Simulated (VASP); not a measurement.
Set up this calculation in VASP 6.6.1, as the native input.

```
Task                   : single point
Functional             : r2SCAN
Potentials or basis    : VASP PAW PBE potentials, release 64 (Si, O, H)
Cutoff                 : 580 eV
k mesh                 : 4 × 4 × 1
Occupations            : fermi-dirac, width 0.05 eV
Spin                   : no spin polarisation
Dipole correction      : no
Further INCAR settings : ALGO = Normal; EDIFF = 1e-06; NBANDS = 45
```

System: Si6HO, a slab with vacuum.

```
CELL_PARAMETERS angstrom
2.71639 -2.71639 0.00000
0.00000 2.71639 -2.71639
18.45631 18.45631 18.45631
ATOMIC_POSITIONS crystal
Si 0.01605 0.00600 0.75708
Si 0.00269 0.99930 0.46331
Si 0.98975 0.99264 0.24310
Si 0.00305 0.99959 0.53687
Si 0.32503 0.66027 0.26727
Si 0.33641 0.66626 0.56133
Si 0.33652 0.66617 0.34088
Si 0.33580 0.66620 0.63488
Si 0.66992 0.33287 0.36531
Si 0.66919 0.33290 0.65931
Si 0.66935 0.33263 0.43885
Si 0.68076 0.33836 0.73292
O 0.05131 0.02246 0.80947
O 0.95471 0.97481 0.19071
H 0.79322 0.89434 0.82388
H 0.21298 0.10343 0.17635
```

These files were run (other wordings do the same):

POSCAR

```
Si6HO
1.0
    2.7163950000     -2.7163950000      0.0000000000
    0.0000000000      2.7163950000     -2.7163950000
   18.4563110000     18.4563110000     18.4563110000
Si O H
12 2 2
Direct
    0.0160480000      0.0059990000      0.7570820000
    0.0026940000      0.9992950000      0.4633140000
    0.9897500000      0.9926450000      0.2431000000
    0.0030540000      0.9995890000      0.5368740000
    0.3250340000      0.6602680000      0.2672680000
    0.3364130000      0.6662580000      0.5613330000
    0.3365150000      0.6661650000      0.3408790000
    0.3358010000      0.6662010000      0.6348780000
    0.6699240000      0.3328660000      0.3653110000
    0.6691940000      0.3328960000      0.6593110000
    0.6693530000      0.3326260000      0.4388540000
    0.6807600000      0.3383630000      0.7329190000
    0.0513140000      0.0224640000      0.8094730000
    0.9547080000      0.9748060000      0.1907050000
    0.7932220000      0.8943400000      0.8238790000
    0.2129840000      0.1034270000      0.1763530000
```

INCAR.step1

```
SYSTEM = Si6HO
  PREC = Accurate
  ENCUT = 580
  ISMEAR = -1
  SIGMA = 0.05
  LREAL = .FALSE.
  LASPH = .TRUE.
  NELM = 120
  NBANDS = 45
  GGA = PE
  ALGO = Normal
  EDIFF = 1E-5
  LWAVE = .TRUE.
  LCHARG = .FALSE.
  GGA_COMPAT = .FALSE.
  NELMDL = -8
```

INCAR.step2

```
SYSTEM = Si6HO
  PREC = Accurate
  ENCUT = 580
  EDIFF = 1E-6
  ISMEAR = -1
  SIGMA = 0.05
  LREAL = .FALSE.
  LASPH = .TRUE.
  NELM = 120
  ALGO = Normal
  ISIF = 2
  LWAVE = .FALSE.
  LCHARG = .FALSE.
  METAGGA = R2SCAN
  LMIXTAU = .TRUE.
  NBANDS = 45
  ISTART = 1
  GGA_COMPAT = .FALSE.
```

KPOINTS

```
Automatic mesh
0
G
  4 4 1
  0 0 0
```

Potentials or basis: VASP PAW PBE potentials, release 64 (Si, O, H).

Command:

```sh
$ cat potpaw_PBE.64/Si/POTCAR potpaw_PBE.64/O/POTCAR potpaw_PBE.64/H/POTCAR > POTCAR
$ cp INCAR.step1 INCAR
$ mpirun -np 1 vasp_std > vasp.out
$ cp INCAR.step2 INCAR
$ mpirun -np 1 vasp_std > vasp.out
```

It gave:

The largest force is 0.397 eV/Å and the band gap on the k mesh is 0.91 eV (least direct gap 1.62 eV).

Caveat: the k points lie up to 0.47 Å⁻¹ apart; there is no dipole correction, which matters where the two faces differ; the PAW data sets were made with another functional, which shifts forces and pressure a little.

Run time: 49 min on 1 thread of Oxide Virtual Turin-like Processor (shared host), peak memory 0.62 GiB.
